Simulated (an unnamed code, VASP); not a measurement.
# One calculation of RuBrF3, two programs

```
Ru Br F
1.0
     4.17548    0.00000    0.00000
     0.00000    4.17548    0.00000
     0.00000    0.00000    4.17548
Ru Br F
1 1 3
Cartesian
  0.0000 0.0000 0.0000
  2.0877 2.0877 2.0877
  2.0877 0.0000 0.0000
  0.0000 2.0877 0.0000
  0.0000 0.0000 2.0877
```

Change from the starting cell: species swapped into the EuH3Pd type (Pm-3m, No. 221).

Alike in both runs: functional PBE; k mesh 4 × 4 × 4; occupations gaussian, width 0.1 eV; collinear spin.

The unnamed code relaxed the structure, and its values are those at the end. VASP's run is a single point on that final structure, the one shown.

|  | VASP | unnamed code |
| --- | --- | --- |
| version | VASP 6.6.1 | unnamed code |
| potentials or method | VASP PAW PBE potentials, release 64 (Ru_sv, Br, F) | scalar-relativistic, plane waves, PAW |
| plane-wave cutoff (eV) | 700 | 420 |
| valence electrons in the cell | 44 | 44 |

The unnamed code gave:

| Item | Value |
| --- | --- |
| gap on the k mesh at the Fermi level (eV) | none |
| pressure (GPa) | 0.1 |
| net moment per atom (μB) | 0.65 |
| size of the moment on the site where the two differ most (μB) | 0.71 |

Estimate VASP's values.

gap on the k mesh at the Fermi level (eV): none; pressure (GPa): -0.7; net moment per atom (μB): 0.44; size of the moment on the site where the two differ most (μB): 0.10.

The net moments are unlike, so the other rows may belong to different states. Site moments also hang on the region over which each program counts them. A gap of «none» marks a metal or a gap that the smearing closes.

The k mesh is coarse, so the values compare programs but aren't converged.

How long it took:

- unnamed code: 39 s of wall time on 1 thread of an Intel Xeon at 2.5 GHz (Skylake/Cascade Lake), started by `dft run input.yaml --threads 1 --pin off --max-ram 2560MiB --backend cpu --events-out ev --progress --plain --runs-dir out`.

Each time is that of a single run on a shared host, so it is rough. The unnamed code's time covers its whole relaxation, of 6 steps. The unnamed code was a development build.
